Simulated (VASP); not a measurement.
Input of a VASP 6.6.1 run:

INCAR

```
ALGO = Normal
EDIFF = 1E-6
ENCUT = 520
GGA = PE
ISIF = 2
ISMEAR = 0
LASPH = True
LCHARG = True
LELF = True
LREAL = False
LVHAR = True
LWAVE = False
NBANDS = 12
NELM = 60
PREC = Accurate
SIGMA = 0.1
```

File KPOINTS:

```
k-points
0
Gamma
  12 12 8
```

POSCAR

```
Al2H3
1.0
    3.2177585503      0.0000000000      0.0000000000
   -1.6088792752      2.7866606478      0.0000000000
    0.0000000000      0.0000000000      4.9377289044
Al H
2 3
Direct
    0.3333333333      0.6666666667      0.2295924606
    0.6666666667      0.3333333333      0.7704075394
    0.0000000000      0.0000000000      0.0000000000
    0.3333333333      0.6666666667      0.6351294609
    0.6666666667      0.3333333333      0.3648705391
```

Potentials or basis: VASP PAW PBE potentials, release 64 (Al, H).

The run is started by

```bash
$ cat potpaw_PBE.64/Al/POTCAR potpaw_PBE.64/H/POTCAR > POTCAR
$ mpirun -np 1 vasp_std > vasp.out
```

(1) Estimate the band gap on the k mesh.

(2) Predict the largest force.

(3) Estimate the pressure.

Results:

(1) zero (an odd number of electrons rules out a gap without spin polarisation).

(2) 0.004 eV/Å.

(3) -0.1 GPa.

Caveat: an odd number of electrons without spin polarisation forces a metal; a magnetic or distorted state may lie lower.

The PBE single point behind this (5 atoms in its input) took 30 s on one MPI rank of AMD EPYC 9R45 (Zen 5). The host was shared with other jobs.
